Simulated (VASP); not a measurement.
# MoS2 in VASP: single point with PBEsol+D3(BJ)

Aim: the single point of MoS2 with PBEsol+D3(BJ).

Program: VASP 6.6.1. These are calculated values, not measurements. Logs are shortened: lines on timing, memory, paths and dates and some standing lists are left out, and cuts for length are marked.

### Step 1. The cell of the first run

The cell holds a slab with vacuum, 12 atoms: a = 6.234 Å, b = 6.234 Å, c = 25.918 Å, α = 90.00°, β = 90.00°, γ = 120.00°.

### Step 2. Single point, PBEsol+D3(BJ)

File INCAR:

```
  ALGO = Normal
  DIPOL = 0.5 0.5 0.641
  EDIFF = 1E-6
  ENCUT = 400
  GGA = PS
  GGA_COMPAT = F
  IDIPOL = 3
  ISIF = 2
  ISMEAR = 0
  IVDW = 12
  LASPH = T
  LCHARG = F
  LDIPOL = T
  LREAL = F
  LWAVE = F
  NBANDS = 64
  NELM = 120
  NELMDL = -8
  PREC = Accurate
  SIGMA = 0.04
```

File KPOINTS:

```
k-points
0
Gamma
  6 6 1
```

File POSCAR:

```
MoS2
1.0
    6.2337693300      0.0000000000      0.0000000000
   -3.1168846650      5.3986026011      0.0000000000
    0.0000000000      0.0000000000     25.9177791867
S Mo
8 4
Direct
    0.4573531568      0.6986802483      0.5785604987
    0.4441768517      0.1872443085      0.5785604987
    0.9556127915      0.6855039432      0.5785604987
    0.9523809333      0.1904761667      0.5823404292
    0.4542605262      0.6928211602      0.7015443373
    0.4500359398      0.1900107661      0.7015443373
    0.9528463339      0.6885965738      0.7015443373
    0.9523809333      0.1904761667      0.7013146212
    0.2857142667      0.8571428333      0.6415700529
    0.2882884381      0.3608609620      0.6413029047
    0.7868582238      0.8545686619      0.6413029047
    0.7819961380      0.3559988762      0.6413029047
```

Potentials or basis: VASP PAW PBE potentials, release 64 (S, Mo_sv).

Command:

```sh
$ cat potpaw_PBE.64/S/POTCAR potpaw_PBE.64/Mo_sv/POTCAR > POTCAR
$ mpirun -np 1 vasp_std > vasp.out
```

OUTCAR:

```text
EDIFF = 1E-6
   ENCUT = 400
   GGA = PS
   ISIF = 2
   ISMEAR = 0
   IVDW = 12
   LASPH = T
   LREAL = F
   NELM = 120
   NELMDL = -8
   PREC = Accurate
 IVDW          = 12

 ion  position               nearest neighbor table
   1  0.457  0.699  0.579-  11 2.41   9 2.42  10 2.44
   2  0.444  0.187  0.579-  10 2.41   9 2.42  12 2.44
   3  0.956  0.686  0.579-  12 2.41   9 2.42  11 2.44
   4  0.952  0.190  0.582-  11 2.37  10 2.37  12 2.37
   5  0.454  0.693  0.702-   9 2.38  10 2.38  11 2.38
   6  0.450  0.190  0.702-   9 2.38  12 2.38  10 2.38
   7  0.953  0.689  0.702-   9 2.38  11 2.38  12 2.38
   8  0.952  0.190  0.701-  11 2.39  10 2.39  12 2.39
   9  0.286  0.857  0.642-   5 2.38   7 2.38   6 2.38   1 2.42   3 2.42   2 2.42  10 3.10  12 3.10
                            11 3.10  11 3.13  12 3.13  10 3.13
  10  0.288  0.361  0.641-   4 2.37   5 2.38   6 2.38   8 2.39   2 2.41   1 2.44  11 3.09  12 3.09
                             9 3.10   9 3.13  11 3.14  12 3.14
  11  0.787  0.855  0.641-   4 2.37   7 2.38   5 2.38   8 2.39   1 2.41   3 2.44  12 3.09  10 3.09
                             9 3.10   9 3.13  10 3.14  12 3.14
  12  0.782  0.356  0.641-   4 2.37   6 2.38   7 2.38   8 2.39   3 2.41   2 2.44  11 3.09  10 3.09
                             9 3.10   9 3.13  11 3.14  10 3.14

  LATTYP: Found a hexagonal cell.
 ALAT       =     6.2337693300
 C/A-ratio  =     4.1576416795

  Lattice vectors:

 A1 = (   6.2337693300,   0.0000000000,   0.0000000000)
 A2 = (  -3.1168846650,   5.3986026011,   0.0000000000)
 A3 = (   0.0000000000,   0.0000000000,  25.9177791867)

Analysis of symmetry for initial positions (statically):
=====================================================================
 Subroutine PRICEL returns:
 Original cell was already a primitive cell.

 Routine SETGRP: Setting up the symmetry group for a
 hexagonal supercell.

 Subroutine GETGRP returns: Found  3 space group operations
 (whereof  1 operations were pure point group operations)
 out of a pool of 24 trial point group operations.

The static configuration has the point symmetry C_1 .
 The point group associated with its full space group is C_3 .

Analysis of symmetry for dynamics (positions and initial velocities):
=====================================================================
 Subroutine PRICEL returns:
 Original cell was already a primitive cell.

 Routine SETGRP: Setting up the symmetry group for a
 hexagonal supercell.

 Subroutine GETGRP returns: Found  3 space group operations
 (whereof  1 operations were pure point group operations)
 out of a pool of 24 trial point group operations.

The dynamic configuration has the point symmetry C_1 .
 The point group associated with its full space group is C_3 .

 Subroutine INISYM returns: Found  3 space group operations
 (whereof  1 operations are pure point group operations),
 and found     1 'primitive' translations

----------------------------------------------------------------------------------------

                                     Primitive cell

  volume of cell :     872.2277

  direct lattice vectors                    reciprocal lattice vectors
     6.233769330  0.000000000  0.000000000     0.160416587  0.092616560  0.000000000
    -3.116884665  5.398602601  0.000000000     0.000000000  0.185233119  0.000000000
     0.000000000  0.000000000 25.917779187     0.000000000  0.000000000  0.038583553

  length of vectors
     6.233769330  6.233769330 25.917779187     0.185233119  0.185233119  0.038583553

  position of ions in fractional coordinates (direct lattice)
     0.457353157  0.698680248  0.578560499
     0.444176852  0.187244308  0.578560499
     0.955612792  0.685503943  0.578560499
     0.952380933  0.190476167  0.582340429
     0.454260526  0.692821160  0.701544337
     0.450035940  0.190010766  0.701544337
     0.952846334  0.688596574  0.701544337
     0.952380933  0.190476167  0.701314621
     0.285714267  0.857142833  0.641570053
     0.288288438  0.360860962  0.641302905
     0.786858224  0.854568662  0.641302905
     0.781996138  0.355998876  0.641302905

  ion indices of the primitive-cell ions
   primitive index   ion index
                 1           1
                 2           2
                 3           3
                 4           4
                 5           5
                 6           6
                 7           7
                 8           8
                 9           9
                10          10
                11          11
                12          12

----------------------------------------------------------------------------------------

 KPOINTS: k-points

Automatic generation of k-mesh.
 Grid dimensions read from file:
 generate k-points for:    6    6    1

 Generating k-lattice:

  Cartesian coordinates                     Fractional coordinates (reciprocal lattice)
     0.026736098  0.015436093  0.000000000     0.166666667  0.000000000  0.000000000
     0.000000000  0.030872187  0.000000000     0.000000000  0.166666667  0.000000000
     0.000000000  0.000000000  0.038583553     0.000000000  0.000000000  1.000000000

  Length of vectors
     0.030872187  0.030872187  0.038583553

  Shift w.r.t. Gamma in fractional coordinates (k-lattice)
     0.000000000  0.000000000  0.000000000

 Subroutine IBZKPT returns following result:
 ===========================================

 Found      8 irreducible k-points:

 Following reciprocal coordinates:
            Coordinates               Weight
  0.000000  0.000000  0.000000      1.000000
  0.166667  0.000000  0.000000      6.000000
  0.333333 -0.000000  0.000000      6.000000
  0.500000  0.000000  0.000000      3.000000
  0.166667  0.166667  0.000000      6.000000
  0.333333  0.166667  0.000000      6.000000
 -0.333333  0.500000  0.000000      6.000000
  0.333333  0.333333  0.000000      2.000000
   k-points           NKPTS =      8   k-points in BZ     NKDIM =      8   number of bands    NBANDS=     64
   number of dos      NEDOS =    301   number of ions     NIONS =     12
   total plane-waves  NPLWV = 317520
   dimension x,y,z NGX =    42 NGY =   42 NGZ =  180
   dimension x,y,z NGXF=    84 NGYF=   84 NGZF=  360
   ions per type =               8   4
   NGX,Y,Z   is equivalent  to a cutoff of  11.20, 11.20, 11.55 a.u.
   NGXF,Y,Z  is equivalent  to a cutoff of  22.40, 22.40, 23.09 a.u.
 SYSTEM =  unknown system
   PREC   = accura    normal or accurate (medium, high low for compatibility)
   ISTART =      0    job   : 0-new  1-cont  2-samecut
   ICHARG =      2    charge: 1-file 2-atom 10-const
   ISPIN  =      1    spin polarized calculation?
   LNONCOLLINEAR =      F non collinear calculations
   LSORBIT =      F    spin-orbit coupling
   LASPH  =      T    aspherical Exc in radial PAW
   ENCUT  =  400.0 eV  29.40 Ry    5.42 a.u.  10.17 10.17 42.27*2*pi/ulx,y,z
   NELM   =    120;   NELMIN=  2; NELMDL= -8     # of ELM steps
   EDIFF  = 0.1E-05   stopping-criterion for ELM
   LREAL  =      F    real-space projection
[... 7 lines left out ...]
   TEBEG  =    0.0;   TEEND  =   0.0 temperature during run
   PSTRESS=    0.0 pullay stress
   NELECT =     104.0000    total number of electrons
   NUPDOWN=      -1.0000    fix difference up-down
   EMIN   =  10.00;   EMAX   =-10.00  energy-range for DOS
   EFERMI =   0.00;   METHOD = LEGACY
   ISMEAR =     0;   SIGMA  =   0.04  broadening in eV -4-tet -1-fermi 0-gaus
   EFERMI_NEDOS =   21; number of points for ismear=-14 and -15
   IALGO  =     38    algorithm
   IMIX   =      4    mixing-type and parameters
     AMIX     =   0.40;   BMIX     =  1.00
     AMIX_MAG =   1.60;   BMIX_MAG =  1.00
  volume/ion in A,a.u.               =      72.69       490.51
  Fermi-wavevector in a.u.,A,eV,Ry     =   0.805767  1.522678  8.833718  0.649260
  Thomas-Fermi vector in A             =   1.914073
   LORBIT       =      0    0 simple, 1 ext, 2 COOP (PROOUT), +10 PAW based schemes
   GGA     = PS    functional components
   LHFCALC =     F    Hartree Fock is set to
   AEXX    =    0.0000 exact exchange contribution
   IVDW    =    12    specifies the selected vdW correction
   LEPSILON=     F    determine dielectric tensor
   LRPA    =     F    only Hartree local field effects (RPA)
 non-spin polarized calculation
 Gauss-broadening in eV      SIGMA  =   0.04
  energy-cutoff  :      400.00
  volume of cell :      872.23
 maximum number of plane-waves:     15882
 NGX is ok and might be reduce to    42
   NGX = 21   NGY = 21   NGZ = 85

 dipolmoment           0.000000      0.000000     -0.000140 electrons x Angstroem

 number of electron     103.9999995 magnetization

 dipolmoment           0.000000      0.000000      0.005420 electrons x Angstroem

 Free energy of the ion-electron system (eV)
  ---------------------------------------------------
  ext. energy  EPLUGINS =         0.00000000
  ---------------------------------------------------
  free energy    TOTEN  =       -93.55309299 eV

  energy without entropy =      -93.55309299  energy(sigma->0) =      -93.55309299

 E-fermi :  -2.4314     XC(G=0):  -3.0334

 val. band max:       -2.7744006587   @ k =   0.3333   0.3333   0.0000
 cond. band min:      -0.9580092081   @ k =   0.3333   0.3333   0.0000
 fundamental gap:      1.8163914506
 Fermi energy:        -2.4313677572

 k-point     1 :       0.0000    0.0000    0.0000
  band No.  band energies     occupation
      1     -63.4775      2.00000
      2     -63.4313      2.00000
      3     -63.4250      2.00000
      4     -63.4250      2.00000
      5     -37.8716      2.00000
      6     -37.8667      2.00000
[... 525 lines left out ...]
     63       0.1724      0.00000
     64       0.9179      0.00000

------------------------ aborting loop because EDIFF is reached ----------------------------------------

 vacuum level on the upper side and lower side of the slab       (xc-potential included)         0.005        -0.023

 Edisp (eV)   -2.99224

 E8    (eV) :    -1.9622

  FORCE on cell =-STRESS in cart. coord.  units (eV):
  Direction    XX          YY          ZZ          XY          YZ          ZX
  --------------------------------------------------------------------------------------
  -------------------------------------------------------------------------------------
  Total      -1.60412    -1.60412    -4.35523    -0.00000     0.00000     0.00000
  in kB      -2.94658    -2.94658    -8.00003    -0.00000     0.00000     0.00000
  external pressure =       -4.63 kB  Pullay stress =        0.00 kB

 VOLUME and BASIS-vectors are now :
 -----------------------------------------------------------------------------
  energy-cutoff  :      400.00
  volume of cell :      872.23
      direct lattice vectors                 reciprocal lattice vectors
     6.233769330  0.000000000  0.000000000     0.160416587  0.092616560  0.000000000
    -3.116884665  5.398602601  0.000000000     0.000000000  0.185233119  0.000000000
     0.000000000  0.000000000 25.917779187     0.000000000  0.000000000  0.038583553

 POSITION                                       TOTAL-FORCE (eV/Angst)
 -----------------------------------------------------------------------------------
      0.67333      3.77190     14.99500         0.028970     -0.347821      0.936199
      2.18528      1.01086     14.99500         0.286737      0.198999      0.936199
      3.82043      3.70076     14.99500        -0.315707      0.148822      0.936199
      5.34323      1.02831     15.09297         0.000000      0.000000     -0.271252
      0.67231      3.74027     18.18247         0.035833     -0.025404      0.045813
      2.21318      1.02579     18.18247         0.004084      0.043734      0.045813
      3.79355      3.71746     18.18247        -0.039917     -0.018330      0.045813
      5.34323      1.02831     18.17652         0.000000      0.000000      0.033069
     -0.89054      4.62737     16.62807         0.000000      0.000000     -0.968095
      0.67236      1.94814     16.62115        -0.062649     -0.035135     -0.579919
      2.24150      4.61348     16.62115         0.000897      0.071823     -0.579919
      3.76518      1.92190     16.62115         0.061752     -0.036689     -0.579919
 -----------------------------------------------------------------------------------
    total drift:                               -0.000002     -0.000000     -0.000617

  FREE ENERGIE OF THE ION-ELECTRON SYSTEM (eV)
  ---------------------------------------------------
  free  energy   TOTEN  =       -96.5453365164 eV

  energy  without entropy=      -96.5453365164  energy(sigma->0) =      -96.54533652

 vacuum level on the upper side and lower side of the slab         3.109         3.080
```

Wall time 11 min (1 thread of Intel Xeon Platinum 8375C at 2.90GHz (Ice Lake), shared host); peak memory 0.78 GiB.

What came out:

```yaml
Free_energy: -96.5453 eV
Largest_force: 0.999 eV/Å
Band_gap_on_the_k_mesh: 1.82 eV
Dispersion_energy_per_atom: -0.249 eV
```

Forces in eV/Å, atoms in the order of the input:
```
S    0.029 -0.348  0.936
S    0.287  0.199  0.936
S   -0.316  0.149  0.936
S    0.000  0.000 -0.271
S    0.036 -0.025  0.046
S    0.004  0.044  0.046
S   -0.040 -0.018  0.046
S    0.000  0.000  0.033
Mo   0.000  0.000 -0.968
Mo  -0.063 -0.035 -0.580
Mo   0.001  0.072 -0.580
Mo   0.062 -0.037 -0.580
```

Caveat: the PAW data sets were made with another functional, which shifts forces and pressure a little.
